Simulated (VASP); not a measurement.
# Cu (Fm-3m) in VASP: further runs

Aim: see how the results for Cu move with the level of theory and the settings. Levels: PBE, revPBE, RPBE, PBE+D3(BJ). Tasks: single point, relaxation of cell and atoms.

All numbers are computed with VASP 6.6.1; they aren't measurements. Logs are shortened: lines on timing, memory, paths and dates and some standing lists are left out, and cuts for length are marked.

## Step 1: The cell of the first run

It takes space group Fm-3m (No. 225, cubic). The conventional cell has a = 3.615 Å, b = 3.615 Å, c = 3.615 Å, α = 90.00°, β = 90.00°, γ = 90.00°. Cu (site symmetry m-3m) has 12 Cu at 2.56 Å within 3.4 Å.

## Step 2: Single point, PBE

Contents of INCAR:

```
SYSTEM = Cu
  PREC = Accurate
  ENCUT = 600
  EDIFF = 1E-6
  ISMEAR = 0
  SIGMA = 0.028000000000000004
  LREAL = .False.
  LASPH = .True.
  NELM = 120
  ALGO = Normal
  ISIF = 2
  LWAVE = .False.
  LCHARG = .False.
  GGA = PE
  NBANDS = 12
  GGA_COMPAT = .False.
```

Contents of KPOINTS:

```
regular mesh
0
Gamma
  13 13 13
  0 0 0
```

Contents of POSCAR:

```
Cu
1.0
    0.0000000000      1.8075000000      1.8075000000
    1.8075000000      0.0000000000      1.8075000000
    1.8075000000      1.8075000000      0.0000000000
Cu
1
Direct
    0.0000000000      0.0000000000      0.0000000000
```

Potentials or basis: VASP PAW PBE potentials, release 64 (Cu).

The run is started by

```sh
cat potpaw_PBE.64/Cu/POTCAR > POTCAR
mpirun -np 1 vasp_std > vasp.out
```

OUTCAR:

```text
SYSTEM = Cu
   PREC = Accurate
   ENCUT = 600
   EDIFF = 1E-6
   ISMEAR = 0
   LREAL = .False.
   LASPH = .True.
   NELM = 120
   ISIF = 2
   GGA = PE

 ion  position               nearest neighbor table
   1  0.000  0.000  0.000-

  LATTYP: Found a face centered cubic cell.
 ALAT       =     3.6150000000

  Lattice vectors:

 A1 = (   0.0000000000,   1.8075000000,   1.8075000000)
 A2 = (   1.8075000000,   0.0000000000,   1.8075000000)
 A3 = (   1.8075000000,   1.8075000000,   0.0000000000)

Analysis of symmetry for initial positions (statically):
=====================================================================
 Subroutine PRICEL returns:
 Original cell was already a primitive cell.

 Routine SETGRP: Setting up the symmetry group for a
 face centered cubic supercell.

 Subroutine GETGRP returns: Found 48 space group operations
 (whereof 48 operations were pure point group operations)
 out of a pool of 48 trial point group operations.

The static configuration has the point symmetry O_h .

Analysis of symmetry for dynamics (positions and initial velocities):
=====================================================================
 Subroutine PRICEL returns:
 Original cell was already a primitive cell.

 Routine SETGRP: Setting up the symmetry group for a
 face centered cubic supercell.

 Subroutine GETGRP returns: Found 48 space group operations
 (whereof 48 operations were pure point group operations)
 out of a pool of 48 trial point group operations.

The dynamic configuration has the point symmetry O_h .

 Subroutine INISYM returns: Found 48 space group operations
 (whereof 48 operations are pure point group operations),
 and found     1 'primitive' translations

----------------------------------------------------------------------------------------

                                     Primitive cell

  volume of cell :      11.8104

  direct lattice vectors                    reciprocal lattice vectors
     0.000000000  1.807500000  1.807500000    -0.276625173  0.276625173  0.276625173
     1.807500000  0.000000000  1.807500000     0.276625173 -0.276625173  0.276625173
     1.807500000  1.807500000  0.000000000     0.276625173  0.276625173 -0.276625173

  length of vectors
     2.556191014  2.556191014  2.556191014     0.479128854  0.479128854  0.479128854

  position of ions in fractional coordinates (direct lattice)
     0.000000000  0.000000000  0.000000000

  ion indices of the primitive-cell ions
   primitive index   ion index
[... 75 lines left out ...]
   EDIFFG = 0.1E-04   stopping-criterion for IOM
   NSW    =      0    number of steps for IOM
   IBRION =     -1    ionic relax: 0-MD 1-quasi-New 2-CG
   NFREE  =      0    steps in history (QN), initial steepest desc. (CG)
   ISIF   =      2    stress and relaxation
   ISYM   =      2    0-nonsym 1-usesym 2-fastsym
   POTIM  = 0.5000    time-step for ionic-motion
   TEBEG  =    0.0;   TEEND  =   0.0 temperature during run
   PSTRESS=    0.0 pullay stress
   NELECT =      11.0000    total number of electrons
   NUPDOWN=      -1.0000    fix difference up-down
   EMIN   =  10.00;   EMAX   =-10.00  energy-range for DOS
   EFERMI =   0.00;   METHOD = LEGACY
   ISMEAR =     0;   SIGMA  =   0.03  broadening in eV -4-tet -1-fermi 0-gaus
   EFERMI_NEDOS =   21; number of points for ismear=-14 and -15
   IALGO  =     38    algorithm
   IMIX   =      4    mixing-type and parameters
     AMIX     =   0.40;   BMIX     =  1.00
     AMIX_MAG =   1.60;   BMIX_MAG =  1.00
  volume/ion in A,a.u.               =      11.81        79.70
  Fermi-wavevector in a.u.,A,eV,Ry     =   1.598763  3.021224 34.777078  2.556043
  Thomas-Fermi vector in A             =   2.696162
   LORBIT       =      0    0 simple, 1 ext, 2 COOP (PROOUT), +10 PAW based schemes
   GGA     = PE    functional components
   LHFCALC =     F    Hartree Fock is set to
   AEXX    =    0.0000 exact exchange contribution
   IVDW    =     0    specifies the selected vdW correction
   LEPSILON=     F    determine dielectric tensor
   LRPA    =     F    only Hartree local field effects (RPA)
 non-spin polarized calculation
 Gauss-broadening in eV      SIGMA  =   0.03
  energy-cutoff  :      600.00
  volume of cell :       11.81
 maximum number of plane-waves:       411
   NGX = 11   NGY = 11   NGZ = 11

 number of electron      11.0000001 magnetization

 Free energy of the ion-electron system (eV)
  ---------------------------------------------------
  ext. energy  EPLUGINS =         0.00000000
  ---------------------------------------------------
  free energy    TOTEN  =        -3.72699647 eV

  energy without entropy =       -3.72673481  energy(sigma->0) =       -3.72686564

 E-fermi :   7.7916     XC(G=0): -12.7265

 val. band max:        7.7775473935   @ k =   0.4615   0.3077   0.0000
 cond. band min:       7.8070080252   @ k =  -0.3846   0.1538   0.0000
 fundamental gap:      0.0294606316
 Fermi energy:         7.7915953462

 k-point     1 :       0.0000    0.0000    0.0000
  band No.  band energies     occupation
      1      -1.7660      2.00000
      2       4.5523      2.00000
      3       4.5523      2.00000
      4       4.5523      2.00000
      5       5.3737      2.00000
      6       5.3737      2.00000
      7      30.1795      0.00000
      8      32.8235      0.00000
      9      32.8235      0.00000
     10      32.8235      0.00000
     11      35.3138      0.00000
     12      35.3138      0.00000
[... 331 lines left out ...]
 k-point    24 :       0.4615    0.1538    0.0000
  band No.  band energies     occupation
      1       2.7606      2.00000
      2       4.1975      2.00000
      3       4.5637      2.00000
      4       4.8273      2.00000
      5       5.9582      2.00000
      6       7.2496      2.00000
      7      13.6617      0.00000
      8      24.4474      0.00000
      9      25.7801      0.00000
     10      27.9921      0.00000
     11      37.7277      0.00000
     12      37.8348      0.00000

 [... further k-points ...]
[... 5 lines left out ...]
  --------------------------------------------------------------------------------------
  -------------------------------------------------------------------------------------
  Total        0.1668018      0.1668018      0.1668018      0.0000000      0.0000000      0.0000000
  in kB       22.6280177     22.6280177     22.6280177      0.0000000      0.0000000      0.0000000
  external PRESSURE =      22.6280177 kB  Pullay stress =       0.0000000 kB

 VOLUME and BASIS-vectors are now :
 -----------------------------------------------------------------------------
  energy-cutoff  :      600.00
  volume of cell :       11.81
      direct lattice vectors                 reciprocal lattice vectors
     0.000000000  1.807500000  1.807500000    -0.276625173  0.276625173  0.276625173
     1.807500000  0.000000000  1.807500000     0.276625173 -0.276625173  0.276625173
     1.807500000  1.807500000  0.000000000     0.276625173  0.276625173 -0.276625173

 POSITION                                       TOTAL-FORCE (eV/Angst)
 -----------------------------------------------------------------------------------
      0.00000      0.00000      0.00000         0.000000     -0.000000      0.000000
 -----------------------------------------------------------------------------------
    total drift:                                0.000000      0.000000      0.000000

  FREE ENERGIE OF THE ION-ELECTRON SYSTEM (eV)
  ---------------------------------------------------
  free  energy   TOTEN  =        -3.7269964657 eV

  energy  without entropy=       -3.7267348097  energy(sigma->0) =       -3.72686564
```

OSZICAR:

```text
N       E                     dE             d eps       ncg     rms          rms(c)
DAV:   1     0.431504508741E+02    0.43150E+02   -0.58823E+03  2288   0.171E+03
DAV:   2    -0.324628857398E+01   -0.46397E+02   -0.42857E+02  2076   0.211E+02
DAV:   3    -0.462447442001E+01   -0.13782E+01   -0.13700E+01  2424   0.417E+01
DAV:   4    -0.463294653556E+01   -0.84721E-02   -0.84712E-02  2296   0.288E+00
DAV:   5    -0.463302135529E+01   -0.74820E-04   -0.74819E-04  2428   0.278E-01    0.770E+00
DAV:   6    -0.410798230690E+01    0.52504E+00   -0.14605E+01  2396   0.733E+01    0.392E+00
DAV:   7    -0.373949614931E+01    0.36849E+00   -0.22934E+00  2432   0.290E+01    0.575E-01
DAV:   8    -0.372868159106E+01    0.10815E-01   -0.45359E-03  2360   0.106E+00    0.309E-01
DAV:   9    -0.372699617753E+01    0.16854E-02   -0.10406E-02  2504   0.180E+00    0.294E-02
DAV:  10    -0.372699775991E+01   -0.15824E-05   -0.36670E-05  2968   0.994E-02    0.873E-03
DAV:  11    -0.372699639484E+01    0.13651E-05   -0.12030E-06  1756   0.210E-02    0.227E-04
DAV:  12    -0.372699646571E+01   -0.70876E-07   -0.67509E-08  1228   0.304E-03
   1 F= -.37269965E+01 E0= -.37268656E+01  d E =-.261656E-03
```

stdout:

```text
POSCAR found type information on POSCAR Cu
 POSCAR found :  1 types and       1 ions
 scaLAPACK will be used
 LDA part: xc-table for (Slater+PW92), standard interpolation
 POSCAR, INCAR and KPOINTS ok, starting setup
 FFT: planning ... GRIDC
 FFT: planning ... GRID_SOFT
 FFT: planning ... GRID
 WAVECAR not read
 entering main loop
```

It took 8.7 s on 1 thread of Intel Xeon 8259CL, shared host; peak memory 0.13 GiB.

What came out:

```
Free energy            : -3.7270 eV
Pressure               : 2.3 GPa
Band gap on the k mesh : zero (an odd number of electrons rules out a gap without spin polarisation)
```

Levels at points of the mesh, in eV from the Fermi level:
| k point | band 4 | band 5 | band 6 | band 7 | band 8 | band 9 |
| --- | --- | --- | --- | --- | --- | --- |
| (0.00, 0.00, 0.00) | -3.24 | -2.42 | -2.42 | 22.39 | 25.03 | 25.03 |

## Step 3: Single point, revPBE

This run uses another cell than the first one, of 12.25 Å³/atom.

Contents of INCAR:

```
  ALGO = Normal
  EDIFF = 1E-6
  ENCUT = 600
  GGA = RE
  GGA_COMPAT = False
  ISIF = 2
  ISMEAR = -1
  LASPH = True
  LCHARG = False
  LREAL = False
  LWAVE = False
  NBANDS = 12
  NELM = 120
  PREC = Accurate
  SIGMA = 0.05
```

Contents of KPOINTS:

```
k-points
0
Gamma
  13 13 13
```

Contents of POSCAR:

```
Cu
1.0
    0.0000000000      1.8297412030      1.8297412030
    1.8297412030      0.0000000000      1.8297412030
    1.8297412030      1.8297412030      0.0000000000
Cu
1
Direct
    0.0000000000      0.0000000000      0.0000000000
```

Potentials or basis: VASP PAW PBE potentials, release 64 (Cu).

The run is started by

```sh
cat potpaw_PBE.64/Cu/POTCAR > POTCAR
mpirun -np 1 vasp_std > vasp.out
```

Run time: 8.5 s. Hardware: 1 thread of Intel Xeon 8259CL, shared host; peak memory 0.15 GiB.

It converged, with:

```
Free energy            : -3.3531 eV
Pressure               : 0.7 GPa
Band gap on the k mesh : zero (an odd number of electrons rules out a gap without spin polarisation)
```

Levels at points of the mesh, in eV from the Fermi level:
```tsv
k point	band 4	band 5	band 6	band 7	band 8	band 9
(0.00, 0.00, 0.00)	-3.09	-2.32	-2.32	22.09	24.52	24.52
```

Caveat: the PAW data sets were made with another functional, which shifts forces and pressure a little.

(Part 1 of 3 ends here.)

The gap in the log of VASP goes by the Fermi energy; the results here count the filled bands.